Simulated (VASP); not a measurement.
# NbMo17S36 (a cell with a defect) in VASP: electric field gradients with PBE

Aim: the electric field gradients of NbMo17S36 (a cell with a defect) with PBE.

Program: VASP 6.6.1. These are calculated values, not measurements. Logs are shortened: lines on timing, memory, paths and dates and some standing lists are left out, and cuts for length are marked.

### Step 1. The cell of the first run

The cell holds a defect, 54 atoms: a = 9.507 Å, b = 9.507 Å, c = 12.324 Å, α = 90.00°, β = 90.00°, γ = 120.00°.

### Step 2. Electric field gradients, PBE

File INCAR:

```
SYSTEM = NbMo17S36
ALGO     = Normal         ! electronic algorithm
EDIFF    = 1E-8           ! SCF threshold, eV
ENCUT    = 520            ! plane-wave cutoff, eV
GGA      = PE             ! functional
ISIF     = 2              ! what is computed and relaxed
ISMEAR   = -1             ! smearing method
LASPH    = .True.         ! aspherical terms in the spheres
LCHARG   = .False.        ! write CHGCAR
LEFG     = .True.       
LREAL    = Auto         
LUSENCCL = .False.      
LWAVE    = .False.        ! write WAVECAR
NBANDS   = 266            ! bands
NELECT   = 466.0        
NELM     = 80             ! most SCF steps
PREC     = Accurate       ! precision mode
SIGMA    = 0.01           ! smearing width, eV
```

File KPOINTS:

```
k-points
0
Gamma
  3 3 2
  0 0 0
```

File POSCAR:

```
NbMo17S36
1.0
    9.5070000000      0.0000000000      0.0000000000
   -4.7535000000      8.2333035138      0.0000000000
    0.0000000000      0.0000000000     12.3240000000
Nb Mo S
1 17 36
Direct
    0.1111111111      0.2222222222      0.2500000000
    0.1111111111      0.5555555556      0.2500000000
    0.1111111111      0.8888888889      0.2500000000
    0.4444444444      0.2222222222      0.2500000000
    0.4444444444      0.5555555556      0.2500000000
    0.4444444444      0.8888888889      0.2500000000
    0.7777777778      0.2222222222      0.2500000000
    0.7777777778      0.5555555556      0.2500000000
    0.7777777778      0.8888888889      0.2500000000
    0.2222222222      0.1111111111      0.7500000000
    0.2222222222      0.4444444444      0.7500000000
    0.2222222222      0.7777777778      0.7500000000
    0.5555555556      0.1111111111      0.7500000000
    0.5555555556      0.4444444444      0.7500000000
    0.5555555556      0.7777777778      0.7500000000
    0.8888888889      0.1111111111      0.7500000000
    0.8888888889      0.4444444444      0.7500000000
    0.8888888889      0.7777777778      0.7500000000
    0.1111111111      0.2222222222      0.6230000000
    0.1111111111      0.5555555556      0.6230000000
    0.1111111111      0.8888888889      0.6230000000
    0.4444444444      0.2222222222      0.6230000000
    0.4444444444      0.5555555556      0.6230000000
    0.4444444444      0.8888888889      0.6230000000
    0.7777777778      0.2222222222      0.6230000000
    0.7777777778      0.5555555556      0.6230000000
    0.7777777778      0.8888888889      0.6230000000
    0.2222222222      0.1111111111      0.1230000000
    0.2222222222      0.4444444444      0.1230000000
    0.2222222222      0.7777777778      0.1230000000
    0.5555555556      0.1111111111      0.1230000000
    0.5555555556      0.4444444444      0.1230000000
    0.5555555556      0.7777777778      0.1230000000
    0.8888888889      0.1111111111      0.1230000000
    0.8888888889      0.4444444444      0.1230000000
    0.8888888889      0.7777777778      0.1230000000
    0.1111111111      0.2222222222      0.8770000000
    0.1111111111      0.5555555556      0.8770000000
    0.1111111111      0.8888888889      0.8770000000
    0.4444444444      0.2222222222      0.8770000000
    0.4444444444      0.5555555556      0.8770000000
    0.4444444444      0.8888888889      0.8770000000
    0.7777777778      0.2222222222      0.8770000000
    0.7777777778      0.5555555556      0.8770000000
    0.7777777778      0.8888888889      0.8770000000
    0.2222222222      0.1111111111      0.3770000000
    0.2222222222      0.4444444444      0.3770000000
    0.2222222222      0.7777777778      0.3770000000
    0.5555555556      0.1111111111      0.3770000000
    0.5555555556      0.4444444444      0.3770000000
    0.5555555556      0.7777777778      0.3770000000
    0.8888888889      0.1111111111      0.3770000000
    0.8888888889      0.4444444444      0.3770000000
    0.8888888889      0.7777777778      0.3770000000
```

Potentials or basis: VASP PAW PBE potentials, release 64 (Nb_sv, Mo_sv, S).

Launch:

```bash
$ cat potpaw_PBE.64/Nb_sv/POTCAR potpaw_PBE.64/Mo_sv/POTCAR potpaw_PBE.64/S/POTCAR > POTCAR
$ mpirun -np 1 vasp_std > vasp.out
```

OUTCAR:

```text
SYSTEM = NbMo17S36
   EDIFF = 1E-8
   ENCUT = 520
   GGA = PE
   ISIF = 2
   ISMEAR = -1
   LASPH = .True.
   LREAL = Auto
   NELECT = 466.0
   NELM = 80
   PREC = Accurate

 ion  position               nearest neighbor table
   1  0.111  0.222  0.250-  28 2.41  34 2.41  46 2.41  52 2.41  47 2.41  29 2.41   4 3.17   7 3.17
                             3 3.17   9 3.17   5 3.17   2 3.17
   2  0.111  0.556  0.250-  35 2.41  53 2.41  48 2.41  30 2.41  29 2.41  47 2.41   5 3.17   8 3.17
                             6 3.17   3 3.17   7 3.17   1 3.17
   3  0.111  0.889  0.250-  30 2.41  36 2.41  48 2.41  54 2.41  28 2.41  46 2.41   6 3.17   9 3.17
                             2 3.17   4 3.17   8 3.17   1 3.17
   4  0.444  0.222  0.250-  28 2.41  46 2.41  32 2.41  50 2.41  49 2.41  31 2.41   1 3.17   3 3.17
                             6 3.17   7 3.17   5 3.17   8 3.17
   5  0.444  0.556  0.250-  29 2.41  47 2.41  33 2.41  51 2.41  50 2.41  32 2.41   2 3.17   6 3.17
                             1 3.17   9 3.17   8 3.17   4 3.17
   6  0.444  0.889  0.250-  30 2.41  48 2.41  31 2.41  49 2.41  33 2.41  51 2.41   3 3.17   2 3.17
                             5 3.17   4 3.17   7 3.17   9 3.17
   7  0.778  0.222  0.250-  31 2.41  49 2.41  34 2.41  52 2.41  35 2.41  53 2.41   1 3.17   9 3.17
                             6 3.17   2 3.17   4 3.17   8 3.17
   8  0.778  0.556  0.250-  32 2.41  50 2.41  36 2.41  54 2.41  53 2.41  35 2.41   2 3.17   9 3.17
                             3 3.17   5 3.17   7 3.17   4 3.17
   9  0.778  0.889  0.250-  33 2.41  51 2.41  36 2.41  54 2.41  52 2.41  34 2.41   3 3.17   8 3.17
[... 53 lines left out ...]
  53  0.889  0.444  0.377-   2 2.41   7 2.41   8 2.41
  54  0.889  0.778  0.377-   3 2.41   9 2.41   8 2.41

  LATTYP: Found a hexagonal cell.
 ALAT       =     9.5070000000
 C/A-ratio  =     1.2963079836

  Lattice vectors:

 A1 = (   9.5070000000,   0.0000000000,   0.0000000000)
 A2 = (  -4.7535000000,   8.2333035138,   0.0000000000)
 A3 = (   0.0000000000,   0.0000000000,  12.3240000000)

Analysis of symmetry for initial positions (statically):
=====================================================================
 Subroutine PRICEL returns:
 Original cell was already a primitive cell.

 Routine SETGRP: Setting up the symmetry group for a
 hexagonal supercell.

 Subroutine GETGRP returns: Found 12 space group operations
 (whereof  2 operations were pure point group operations)
 out of a pool of 24 trial point group operations.

The static configuration has the point symmetry C_1h.
 The point group associated with its full space group is D_3h.

Analysis of symmetry for dynamics (positions and initial velocities):
=====================================================================
 Subroutine PRICEL returns:
 Original cell was already a primitive cell.

 Routine SETGRP: Setting up the symmetry group for a
 hexagonal supercell.

 Subroutine GETGRP returns: Found 12 space group operations
 (whereof  2 operations were pure point group operations)
 out of a pool of 24 trial point group operations.

The dynamic configuration has the point symmetry C_1h.
 The point group associated with its full space group is D_3h.

 Subroutine INISYM returns: Found 12 space group operations
 (whereof  2 operations are pure point group operations),
 and found     1 'primitive' translations

----------------------------------------------------------------------------------------

                                     Primitive cell

  volume of cell :     964.6490

  direct lattice vectors                    reciprocal lattice vectors
     9.507000000  0.000000000  0.000000000     0.105185653  0.060728965 -0.000000000
    -4.753500000  8.233303514  0.000000000     0.000000000  0.121457930  0.000000000
     0.000000000  0.000000000 12.324000000     0.000000000 -0.000000000  0.081142486

  length of vectors
     9.507000000  9.507000000 12.324000000     0.121457930  0.121457930  0.081142486

  position of ions in fractional coordinates (direct lattice)
     0.111111111  0.222222222  0.250000000
[... 185 lines left out ...]
  Fermi-wavevector in a.u.,A,eV,Ry     =   1.284538  2.427425 22.450136  1.650038
  Thomas-Fermi vector in A             =   2.416726
   LORBIT       =      0    0 simple, 1 ext, 2 COOP (PROOUT), +10 PAW based schemes
   GGA     = PE    functional components
   LHFCALC =     F    Hartree Fock is set to
   AEXX    =    0.0000 exact exchange contribution
   IVDW    =     0    specifies the selected vdW correction
   LEPSILON=     F    determine dielectric tensor
   LRPA    =     F    only Hartree local field effects (RPA)
 non-spin polarized calculation
  energy-cutoff  :      520.00
  volume of cell :      964.65
 maximum number of plane-waves:     26110
 NGX is ok and might be reduce to    72

 number of electron     465.9999973 magnetization

 Free energy of the ion-electron system (eV)
  ---------------------------------------------------
  ext. energy  EPLUGINS =         0.00000000
  ---------------------------------------------------
  free energy    TOTEN  =      -399.33213560 eV

  energy without entropy =     -399.32733876  energy(sigma->0) =     -399.32973718

 E-fermi :   6.9698     XC(G=0): -10.8031

 val. band max:        6.9542354078   @ k =   0.3333   0.0000   0.5000
 cond. band min:       6.9878363614   @ k =   0.0000   0.0000   0.0000
 fundamental gap:      0.0336009536
 Fermi energy:         6.9697815732

 k-point     1 :       0.0000    0.0000    0.0000
  band No.  band energies     occupation
      1     -54.0954      2.00000
      2     -54.0669      2.00000
      3     -54.0669      2.00000
      4     -54.0669      2.00000
      5     -54.0646      2.00000
      6     -54.0646      2.00000
[... 1477 lines left out ...]
    244       9.0283      0.00000
    245       9.0294      0.00000
 [bands above 245 left out]

------------------------ aborting loop because EDIFF is reached ----------------------------------------

  FORCE on cell =-STRESS in cart. coord.  units (eV):
  Direction    XX          YY          ZZ          XY          YZ          ZX
  --------------------------------------------------------------------------------------
  -------------------------------------------------------------------------------------
  Total        6.0980432      6.0980432     -6.3923736      0.0000000     -0.0000000      0.0000000
  in kB       10.1281884     10.1281884    -10.6170393      0.0000000     -0.0000000      0.0000000
  external PRESSURE =       3.2131125 kB  Pullay stress =       0.0000000 kB

 VOLUME and BASIS-vectors are now :
 -----------------------------------------------------------------------------
  energy-cutoff  :      520.00
  volume of cell :      964.65
      direct lattice vectors                 reciprocal lattice vectors
     9.507000000  0.000000000  0.000000000     0.105185653  0.060728965 -0.000000000
    -4.753500000  8.233303514  0.000000000     0.000000000  0.121457930  0.000000000
     0.000000000  0.000000000 12.324000000     0.000000000 -0.000000000  0.081142486

 POSITION                                       TOTAL-FORCE (eV/Angst)
 -----------------------------------------------------------------------------------
      0.00000      1.82962      3.08100         0.000000     -0.000000      0.000000
     -1.58450      4.57406      3.08100        -0.041232      0.205602      0.000000
     -3.16900      7.31849      3.08100         0.157441     -0.138509      0.000000
      3.16900      1.82962      3.08100         0.198673     -0.067093      0.000000
      1.58450      4.57406      3.08100         0.041232      0.205602      0.000000
     -0.00000      7.31849      3.08100         0.000000     -0.000000      0.000000
[... 46 lines left out ...]
      6.33800      3.65925      4.64615         0.015432     -0.008910     -0.211989
      4.75350      6.40368      4.64615         0.000000      0.017820     -0.211989
 -----------------------------------------------------------------------------------
    total drift:                                0.000000     -0.000009      0.000000

  FREE ENERGIE OF THE ION-ELECTRON SYSTEM (eV)
  ---------------------------------------------------
  free  energy   TOTEN  =      -399.3321356042 eV

  energy  without entropy=     -399.3273387620  energy(sigma->0) =     -399.32973718

 Electric field gradients (V/A^2)
---------------------------------------------------------------------
 ion       V_xx      V_yy      V_zz      V_xy      V_xz      V_yz
---------------------------------------------------------------------
   1      39.644    39.644   -79.288     0.000    -0.000     0.000
   2      43.727    23.320   -67.046     5.350    -0.000    -0.000
   3      33.056    33.990   -67.046    11.511     0.000    -0.000
   4      23.788    43.258   -67.046     6.160     0.000    -0.000
   5      43.727    23.320   -67.046    -5.352     0.000     0.000
   6      35.138    35.137   -70.275    -0.001     0.000     0.000
[... 46 lines left out ...]
  53      23.662    21.818   -45.479    -1.597     0.731    -0.422
  54      20.895    24.584   -45.479     0.001    -0.000     0.844
---------------------------------------------------------------------

 Electric field gradients after diagonalization (V/A^2)
 (convention: |V_zz| > |V_xx| > |V_yy|)
----------------------------------------------------------------------
 ion       V_xx      V_yy      V_zz     asymmetry (V_yy - V_xx)/ V_zz
----------------------------------------------------------------------
   1      39.644    39.644   -79.288       0.000
   2      45.044    22.002   -67.046       0.344
   3      45.043    22.003   -67.046       0.344
   4      45.043    22.003   -67.046       0.344
   5      45.045    22.001   -67.046       0.344
   6      35.138    35.136   -70.275       0.000
[... 46 lines left out ...]
  53      24.594    20.896   -45.489       0.081
  54      24.595    20.895   -45.489       0.081
----------------------------------------------------------------------

           NMR quadrupolar parameters

 Cq : quadrupolar parameter    Cq=e*Q*V_zz/h
 eta: asymmetry parameters     (V_yy - V_xx)/ V_zz
 Q  : nuclear electric quadrupole moment in mb (millibarn)
----------------------------------------------------------------------
 ion       Cq(MHz)       eta       Q (mb)
----------------------------------------------------------------------
   1      -0.192       0.000       1.000
   2      -0.162       0.344       1.000
   3      -0.162       0.344       1.000
   4      -0.162       0.344       1.000
   5      -0.162       0.344       1.000
   6      -0.170       0.000       1.000
[... 46 lines left out ...]
  53      -0.110       0.081       1.000
  54      -0.110       0.081       1.000
----------------------------------------------------------------------
```

It took 9.5 min on 1 × NVIDIA H100 80GB with 1 thread of AMD EPYC 7R13 (Zen 3), shared host; peak memory 2.3 GiB.

Results:

- Free energy: -399.3321 eV
- Largest force: 0.495 eV/Å
- Largest electric field gradient by atom: Nb -79.3; Mo -67.0, -70.3, -71.0, -74.8, -74.0, -73.8 (each value once); S -48.2, -46.8, -46.3, -53.7, -45.6, -45.5 (each value once) V/Å²

Forces on the atoms (eV/Å):
```
Nb   0.000  0.000  0.000
Mo  -0.041  0.206  0.000
Mo   0.157 -0.139  0.000
Mo   0.199 -0.067  0.000
Mo   0.041  0.206  0.000
Mo   0.000  0.000  0.000
Mo  -0.199 -0.067  0.000
Mo   0.000  0.000  0.000
Mo  -0.157 -0.139  0.000
Mo  -0.003  0.002  0.000
Mo   0.000 -0.003  0.000
Mo  -0.003 -0.002  0.000
Mo   0.000  0.003  0.000
Mo  -0.001 -0.001  0.000
Mo   0.003 -0.002  0.000
Mo   0.003  0.002  0.000
Mo   0.001 -0.001  0.000
Mo   0.000  0.001  0.000
S    0.000  0.000  0.127
S    0.006 -0.001  0.124
S    0.002  0.006  0.124
S   -0.004 -0.005  0.124
S   -0.006 -0.001  0.124
S    0.000  0.000  0.125
S    0.004 -0.005  0.124
S    0.000  0.000  0.128
S   -0.002  0.006  0.124
S    0.401 -0.231 -0.175
S    0.000  0.463 -0.175
S   -0.008 -0.004  0.233
S    0.000  0.009  0.233
S   -0.015 -0.009  0.212
S    0.008 -0.004  0.233
S   -0.401 -0.231 -0.175
S    0.015 -0.009  0.212
S    0.000  0.018  0.212
S    0.000  0.000 -0.127
S    0.006 -0.001 -0.124
S    0.002  0.006 -0.124
S   -0.004 -0.005 -0.124
S   -0.006 -0.001 -0.124
S    0.000  0.000 -0.125
S    0.004 -0.005 -0.124
S    0.000  0.000 -0.128
S   -0.002  0.006 -0.124
S    0.401 -0.231  0.175
S    0.000  0.463  0.175
S   -0.008 -0.004 -0.233
S    0.000  0.009 -0.233
S   -0.015 -0.009 -0.212
S    0.008 -0.004 -0.233
S   -0.401 -0.231  0.175
S    0.015 -0.009 -0.212
S    0.000  0.018 -0.212
```

Electric field gradients, principal values (V/Å²):
```tsv
atom	least	middle	greatest (by size)
1 Nb	39.644	39.644	-79.288
2 Mo	22.002	45.044	-67.046
3 Mo	22.003	45.043	-67.046
4 Mo	22.003	45.043	-67.046
5 Mo	22.001	45.045	-67.046
6 Mo	35.136	35.138	-70.275
7 Mo	22.002	45.044	-67.046
8 Mo	35.481	35.483	-70.964
9 Mo	22.001	45.045	-67.046
10 Mo	37.324	37.449	-74.773
11 Mo	37.325	37.448	-74.773
12 Mo	36.834	37.120	-73.953
13 Mo	36.834	37.120	-73.953
14 Mo	36.882	36.911	-73.792
15 Mo	36.832	37.121	-73.953
16 Mo	37.325	37.448	-74.773
17 Mo	36.883	36.909	-73.792
18 Mo	36.882	36.911	-73.792
19 S	24.118	24.119	-48.237
20 S	23.293	23.512	-46.806
21 S	23.294	23.512	-46.806
22 S	23.294	23.512	-46.806
23 S	23.294	23.511	-46.806
24 S	23.171	23.172	-46.342
25 S	23.293	23.512	-46.806
26 S	23.417	23.418	-46.836
27 S	23.294	23.511	-46.806
28 S	10.526	43.138	-53.664
29 S	10.526	43.137	-53.663
30 S	22.023	23.537	-45.561
31 S	22.023	23.537	-45.561
32 S	20.895	24.595	-45.489
33 S	22.024	23.537	-45.561
34 S	10.526	43.137	-53.663
35 S	20.896	24.594	-45.489
36 S	20.895	24.595	-45.489
37 S	24.118	24.119	-48.237
38 S	23.293	23.512	-46.806
39 S	23.294	23.512	-46.806
40 S	23.294	23.512	-46.806
41 S	23.294	23.511	-46.806
42 S	23.171	23.172	-46.342
43 S	23.293	23.512	-46.806
44 S	23.417	23.418	-46.836
45 S	23.294	23.511	-46.806
46 S	10.526	43.138	-53.664
47 S	10.526	43.137	-53.663
48 S	22.023	23.537	-45.561
49 S	22.023	23.537	-45.561
50 S	20.895	24.595	-45.489
51 S	22.024	23.537	-45.561
52 S	10.526	43.137	-53.663
53 S	20.896	24.594	-45.489
54 S	20.895	24.595	-45.489
```

Caveat: the cell carries a net charge on a neutralising background, which shifts energy and pressure; the cell is charged against a uniform background, so pressure and absolute levels hang on convention; without QUAD_EFG the Cq values of the log hold for a quadrupole moment of 1 mb, not for the nuclei.
